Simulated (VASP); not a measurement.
# Ti (a cell with a defect) in VASP: single point with PBE

Aim: the single point of Ti (a cell with a defect) with PBE.

Everything below comes from runs of VASP 6.6.1. Logs are shortened: lines on timing, memory, paths and dates and some standing lists are left out, and cuts for length are marked.

### 1 The cell of the first run

The cell holds a defect, 26 atoms: a = 8.723 Å, b = 8.723 Å, c = 8.723 Å, α = 60.00°, β = 60.00°, γ = 60.00°.

### 2 Single point, PBE (atoms taken out, then relaxed in part)

INCAR

```
  PREC = Accurate
  ENCUT = 520
  EDIFF = 1E-7
  ISMEAR = 0
  SIGMA = 0.1
  LREAL = Auto
  LASPH = T
  NELM = 100
  ALGO = Normal
  ISIF = 2
  LWAVE = F
  LCHARG = F
  GGA = PE
  NBANDS = 175
  KPAR = 4
```

KPOINTS

```
regular mesh
0
Gamma
  4 4 4
```

POSCAR

```
Ti
1.0
    6.1680525686      0.0000000000      6.1680525686
    6.1680525686      6.1680525686      0.0000000000
    0.0000000000      6.1680525686      6.1680525686
Ti
26
Direct
    0.0000000000      0.1666666667      0.0000000000
    0.0000000000      0.6666666667      0.0000000000
    0.3694211907     -0.0260496057      0.0160113541
    0.3194120929      0.3284221401     -0.0089540386
    0.3194120929      0.6944531390     -0.0089540386
    0.6805879071      0.0049111932      0.0089540386
    0.6305788093      0.3593829390     -0.0160113541
    0.6805879071      0.6388801944      0.0089540386
    0.0160113541     -0.0260496057      0.3694211907
   -0.0089540386      0.3284221401      0.3194120929
   -0.0089540386      0.6944531390      0.3194120929
    0.3388405688      0.0112962149      0.3388405688
    0.3096423874      0.3570242792      0.3096423874
    0.3388405688      0.6443559808      0.3388405688
    0.6711912386      0.0160475888      0.3288087614
    0.6711912386      0.3172857446      0.3288087614
    0.6660086833      0.6666666667      0.3339913167
    0.0089540386      0.0049111932      0.6805879071
   -0.0160113541      0.3593829390      0.6305788093
    0.0089540386      0.6388801944      0.6805879071
    0.3288087614      0.0160475888      0.6711912386
    0.3288087614      0.3172857446      0.6711912386
    0.3339913167      0.6666666667      0.6660086833
    0.6903576126     -0.0236909459      0.6903576126
    0.6611594312      0.3220371184      0.6611594312
    0.6611594312      0.6889773525      0.6611594312
```

Potentials or basis: VASP PAW PBE potentials, release 64 (Ti_sv).

On the command line:

```bash
$ cat potpaw_PBE.64/Ti_sv/POTCAR > POTCAR
$ mpirun -np 4 vasp_std > vasp.out
```

OUTCAR:

```text
PREC = Accurate
   ENCUT = 520
   EDIFF = 1E-7
   ISMEAR = 0
   LREAL = Auto
   LASPH = T
   NELM = 100
   ISIF = 2
   GGA = PE

 ion  position               nearest neighbor table
   1  0.000  0.167  0.000-   3 2.83   7 2.83   9 2.83  19 2.83
   2  0.000  0.667  0.000-   6 2.88  18 2.88  11 2.88   5 2.88  10 2.88   4 2.88   8 2.88  20 2.88
                            17 2.91  23 2.91
   3  0.369  0.974  0.016-   4 2.81   5 2.81  24 2.82   6 2.83   8 2.83   1 2.83  12 2.86  14 2.86

   4  0.319  0.328  0.991-  22 2.80   3 2.81   7 2.83  10 2.86  13 2.87   2 2.88  23 2.90
   5  0.319  0.694  0.991-  21 2.80   3 2.81   7 2.83  11 2.86  13 2.87   2 2.88  23 2.90
   6  0.681  0.005  0.009-  15 2.80   7 2.81   3 2.83  18 2.86  24 2.87   2 2.88  17 2.90
   7  0.631  0.359  0.984-   6 2.81   8 2.81  13 2.82   4 2.83   5 2.83   1 2.83  25 2.86  26 2.86
[... 9 lines left out ...]
  14  0.339  0.644  0.339-  13 2.78   9 2.86   3 2.86  16 2.88  22 2.88
  15  0.671  0.016  0.329-  16 2.63  11 2.80   6 2.80  12 2.88  26 2.88
  16  0.671  0.317  0.329-  15 2.63  10 2.80   8 2.80  25 2.88  14 2.88
  17  0.666  0.667  0.334-  23 2.90   6 2.90  11 2.90   8 2.90  10 2.90   2 2.91
  18  0.009  0.005  0.681-  21 2.80  19 2.81   9 2.83   6 2.86  24 2.87   2 2.88  23 2.90
  19  0.984  0.359  0.631-  18 2.81  20 2.81  13 2.82  10 2.83  11 2.83   1 2.83  25 2.86  26 2.86

  20  0.009  0.639  0.681-  22 2.80  19 2.81   9 2.83   8 2.86  24 2.87   2 2.88  23 2.90
  21  0.329  0.016  0.671-  22 2.63   5 2.80  18 2.80  12 2.88  26 2.88
  22  0.329  0.317  0.671-  21 2.63  20 2.80   4 2.80  25 2.88  14 2.88
  23  0.334  0.667  0.666-  17 2.90  18 2.90   5 2.90   4 2.90  20 2.90   2 2.91
  24  0.690  0.976  0.690-  25 2.78  26 2.78   3 2.82   9 2.82   6 2.87  18 2.87   8 2.87  20 2.87

  25  0.661  0.322  0.661-  24 2.78  19 2.86   7 2.86  22 2.88  16 2.88
  26  0.661  0.689  0.661-  24 2.78  19 2.86   7 2.86  21 2.88  15 2.88

  LATTYP: Found a face centered cubic cell.
 ALAT       =    12.3361051372

  Lattice vectors:

 A1 = (   6.1680525686,   0.0000000000,   6.1680525686)
 A2 = (   6.1680525686,   6.1680525686,   0.0000000000)
 A3 = (   0.0000000000,   6.1680525686,   6.1680525686)

Analysis of symmetry for initial positions (statically):
=====================================================================
 Subroutine PRICEL returns:
 Original cell was already a primitive cell.

 Routine SETGRP: Setting up the symmetry group for a
 face centered cubic supercell.

 Subroutine GETGRP returns: Found  8 space group operations
 (whereof  4 operations were pure point group operations)
 out of a pool of 48 trial point group operations.

The static configuration has the point symmetry C_2v.
 The point group associated with its full space group is D_2h.

Analysis of symmetry for dynamics (positions and initial velocities):
=====================================================================
 Subroutine PRICEL returns:
 Original cell was already a primitive cell.

 Routine SETGRP: Setting up the symmetry group for a
 face centered cubic supercell.

 Subroutine GETGRP returns: Found  8 space group operations
 (whereof  4 operations were pure point group operations)
 out of a pool of 48 trial point group operations.

The dynamic configuration has the point symmetry C_2v.
 The point group associated with its full space group is D_2h.

 Subroutine INISYM returns: Found  8 space group operations
 (whereof  4 operations are pure point group operations),
 and found     1 'primitive' translations

----------------------------------------------------------------------------------------

                                     Primitive cell

  volume of cell :     469.3255

  direct lattice vectors                    reciprocal lattice vectors
     6.168052569  0.000000000  6.168052569     0.081062863 -0.081062863  0.081062863
     6.168052569  6.168052569  0.000000000     0.081062863  0.081062863 -0.081062863
     0.000000000  6.168052569  6.168052569    -0.081062863  0.081062863  0.081062863

  length of vectors
     8.722943596  8.722943596  8.722943596     0.140404997  0.140404997  0.140404997

  position of ions in fractional coordinates (direct lattice)
     0.000000000  0.166666667  0.000000000
     0.000000000  0.666666667  0.000000000
     0.369421191  0.973950394  0.016011354
     0.319412093  0.328422140  0.991045961
     0.319412093  0.694453139  0.991045961
     0.680587907  0.004911193  0.008954039
[... 18 lines left out ...]
     0.661159431  0.322037118  0.661159431
     0.661159431  0.688977352  0.661159431

  ion indices of the primitive-cell ions
   primitive index   ion index
                 1           1
                 2           2
                 3           3
                 4           4
                 5           5
                 6           6
[... 18 lines left out ...]
                25          25
                26          26

----------------------------------------------------------------------------------------

 KPOINTS: regular mesh

Automatic generation of k-mesh.
 Grid dimensions read from file:
 generate k-points for:    4    4    4

 Generating k-lattice:

  Cartesian coordinates                     Fractional coordinates (reciprocal lattice)
     0.020265716 -0.020265716  0.020265716     0.250000000  0.000000000  0.000000000
     0.020265716  0.020265716 -0.020265716     0.000000000  0.250000000  0.000000000
    -0.020265716  0.020265716  0.020265716     0.000000000  0.000000000  0.250000000

  Length of vectors
     0.035101249  0.035101249  0.035101249

  Shift w.r.t. Gamma in fractional coordinates (k-lattice)
     0.000000000  0.000000000  0.000000000

 Subroutine IBZKPT returns following result:
 ===========================================

 Found     18 irreducible k-points:

 Following reciprocal coordinates:
            Coordinates               Weight
  0.000000  0.000000  0.000000      1.000000
  0.250000  0.000000  0.000000      4.000000
  0.000000  0.250000  0.000000      4.000000
  0.500000  0.000000  0.000000      2.000000
  0.000000  0.500000  0.000000      2.000000
  0.250000  0.250000  0.000000      4.000000
[... 10 lines left out ...]
 -0.250000  0.500000  0.250000      2.000000
  0.250000 -0.250000  0.500000      4.000000
   k-points           NKPTS =     18   k-points in BZ     NKDIM =     18   number of bands    NBANDS=    175
   number of dos      NEDOS =    301   number of ions     NIONS =     26
   total plane-waves  NPLWV = 343000
   dimension x,y,z NGX =    70 NGY =   70 NGZ =   70
   dimension x,y,z NGXF=   140 NGYF=  140 NGZF=  140
   ions per type =              26
   NGX,Y,Z   is equivalent  to a cutoff of  13.34, 13.34, 13.34 a.u.
   NGXF,Y,Z  is equivalent  to a cutoff of  26.68, 26.68, 26.68 a.u.
 SYSTEM =  unknown system
   PREC   = accura    normal or accurate (medium, high low for compatibility)
   ISTART =      0    job   : 0-new  1-cont  2-samecut
   ICHARG =      2    charge: 1-file 2-atom 10-const
   ISPIN  =      1    spin polarized calculation?
   LNONCOLLINEAR =      F non collinear calculations
   LSORBIT =      F    spin-orbit coupling
   LASPH  =      T    aspherical Exc in radial PAW
   ENCUT  =  520.0 eV  38.22 Ry    6.18 a.u.  16.22 16.22 16.22*2*pi/ulx,y,z
   NELM   =    100;   NELMIN=  2; NELMDL= -5     # of ELM steps
   EDIFF  = 0.1E-06   stopping-criterion for ELM
   LREAL  =      T    real-space projection
   EDIFFG = 0.1E-05   stopping-criterion for IOM
   NSW    =      0    number of steps for IOM
   IBRION =     -1    ionic relax: 0-MD 1-quasi-New 2-CG
   NFREE  =      0    steps in history (QN), initial steepest desc. (CG)
   ISIF   =      2    stress and relaxation
   ISYM   =      2    0-nonsym 1-usesym 2-fastsym
   POTIM  = 0.5000    time-step for ionic-motion
   TEBEG  =    0.0;   TEEND  =   0.0 temperature during run
   PSTRESS=    0.0 pullay stress
   NELECT =     312.0000    total number of electrons
   NUPDOWN=      -1.0000    fix difference up-down
   EMIN   =  10.00;   EMAX   =-10.00  energy-range for DOS
   EFERMI =   0.00;   METHOD = LEGACY
   ISMEAR =     0;   SIGMA  =   0.10  broadening in eV -4-tet -1-fermi 0-gaus
   EFERMI_NEDOS =   21; number of points for ismear=-14 and -15
   IALGO  =     38    algorithm
   IMIX   =      4    mixing-type and parameters
     AMIX     =   0.40;   BMIX     =  1.00
     AMIX_MAG =   1.60;   BMIX_MAG =  1.00
  volume/ion in A,a.u.               =      18.05       121.81
  Fermi-wavevector in a.u.,A,eV,Ry     =   1.428790  2.700021 27.775476  2.041440
  Thomas-Fermi vector in A             =   2.548813
   LORBIT       =      0    0 simple, 1 ext, 2 COOP (PROOUT), +10 PAW based schemes
   GGA     = PE    functional components
   LHFCALC =     F    Hartree Fock is set to
   AEXX    =    0.0000 exact exchange contribution
   IVDW    =     0    specifies the selected vdW correction
   LEPSILON=     F    determine dielectric tensor
   LRPA    =     F    only Hartree local field effects (RPA)
 non-spin polarized calculation
 Gauss-broadening in eV      SIGMA  =   0.10
  energy-cutoff  :      520.00
  volume of cell :      469.33
 maximum number of plane-waves:     12686
 NGX is ok and might be reduce to    70

 number of electron     311.9999999 magnetization

 Free energy of the ion-electron system (eV)
  ---------------------------------------------------
  ext. energy  EPLUGINS =         0.00000000
  ---------------------------------------------------
  free energy    TOTEN  =      -200.14491915 eV

  energy without entropy =     -199.92662817  energy(sigma->0) =     -200.03577366

 E-fermi :   7.7652     XC(G=0): -11.2891

 val. band max:        7.7607033835   @ k =   0.2500   0.0000   0.0000
 cond. band min:       7.7660132024   @ k =   0.5000   0.2500   0.5000
 fundamental gap:      0.0053098189
 Fermi energy:         7.7651878685

 k-point     1 :       0.0000    0.0000    0.0000
  band No.  band energies     occupation
      1     -49.2240      2.00000
      2     -48.9529      2.00000
      3     -48.8974      2.00000
      4     -48.8854      2.00000
      5     -48.8780      2.00000
      6     -48.8775      2.00000
[... 3067 lines left out ...]
    167       8.1307      0.00000
    168       8.2373      0.00000
 [bands above 168 left out]

------------------------ aborting loop because EDIFF is reached ----------------------------------------

  FORCE on cell =-STRESS in cart. coord.  units (eV):
  Direction    XX          YY          ZZ          XY          YZ          ZX
  --------------------------------------------------------------------------------------
  -------------------------------------------------------------------------------------
  Total       -8.3088440     -8.3088440     -6.9440395     -1.3352961      0.0000000      0.0000000
  in kB      -28.3646213    -28.3646213    -23.7054700     -4.5584160      0.0000000      0.0000000
  external PRESSURE =     -26.8115709 kB  Pullay stress =       0.0000000 kB

 VOLUME and BASIS-vectors are now :
 -----------------------------------------------------------------------------
  energy-cutoff  :      520.00
  volume of cell :      469.33
      direct lattice vectors                 reciprocal lattice vectors
     6.168052569  0.000000000  6.168052569     0.081062863 -0.081062863  0.081062863
     6.168052569  6.168052569  0.000000000     0.081062863  0.081062863 -0.081062863
     0.000000000  6.168052569  6.168052569    -0.081062863  0.081062863  0.081062863

 POSITION                                       TOTAL-FORCE (eV/Angst)
 -----------------------------------------------------------------------------------
      1.02801      1.02801      0.00000        -0.000000     -0.000000      0.000000
      4.11204      4.11204      0.00000        -0.000000     -0.000000      0.000000
      8.28599      6.10614      2.37737        -0.008994      0.008994     -0.002214
      3.99588      8.13855      8.08297         0.001947     -0.000640     -0.005726
      6.25357     10.39625      8.08297         0.000640     -0.001947     -0.005726
      4.22819      0.08552      4.25313        -0.001947      0.000640      0.005726
[... 18 lines left out ...]
      6.06441      6.06441      8.15613        -0.000134     -0.000134     -0.002366
      8.32771      8.32771      8.15613         0.000134      0.000134     -0.002366
 -----------------------------------------------------------------------------------
    total drift:                               -0.000128     -0.000128      0.000004

  FREE ENERGIE OF THE ION-ELECTRON SYSTEM (eV)
  ---------------------------------------------------
  free  energy   TOTEN  =      -200.1449191526 eV

  energy  without entropy=     -199.9266281704  energy(sigma->0) =     -200.03577366
```

Run time: 45 min. Hardware: 4 MPI ranks of Intel Xeon Platinum 8375C at 2.90GHz (Ice Lake), shared host; peak memory 1.3 GiB.

Results:

```yaml
Free_energy: -200.1449 eV
Pressure: -2.7 GPa
Largest_force: 0.013 eV/Å
Band_gap_on_the_k_mesh: zero (bands 156 and 157 overlap by 0.06 eV)
```

Forces in eV/Å, atoms in the order of the input:
```
Ti   0.000  0.000  0.000
Ti   0.000  0.000  0.000
Ti  -0.009  0.009 -0.002
Ti   0.002 -0.001 -0.006
Ti   0.001 -0.002 -0.006
Ti  -0.002  0.001  0.006
Ti   0.009 -0.009  0.002
Ti  -0.001  0.002  0.006
Ti   0.009 -0.009 -0.002
Ti  -0.001  0.002 -0.006
Ti  -0.002  0.001 -0.006
Ti   0.000  0.000  0.002
Ti   0.000  0.000 -0.006
Ti   0.000  0.000  0.002
Ti  -0.002  0.002  0.000
Ti  -0.002  0.002  0.000
Ti   0.005 -0.005  0.000
Ti   0.001 -0.002  0.006
Ti  -0.009  0.009  0.002
Ti   0.002 -0.001  0.006
Ti   0.002 -0.002  0.000
Ti   0.002 -0.002  0.000
Ti  -0.005  0.005  0.000
Ti   0.000  0.000  0.006
Ti   0.000  0.000 -0.002
Ti   0.000  0.000 -0.002
```

Caveat: the cell differs from its parent crystal (atoms taken out, then relaxed in part).
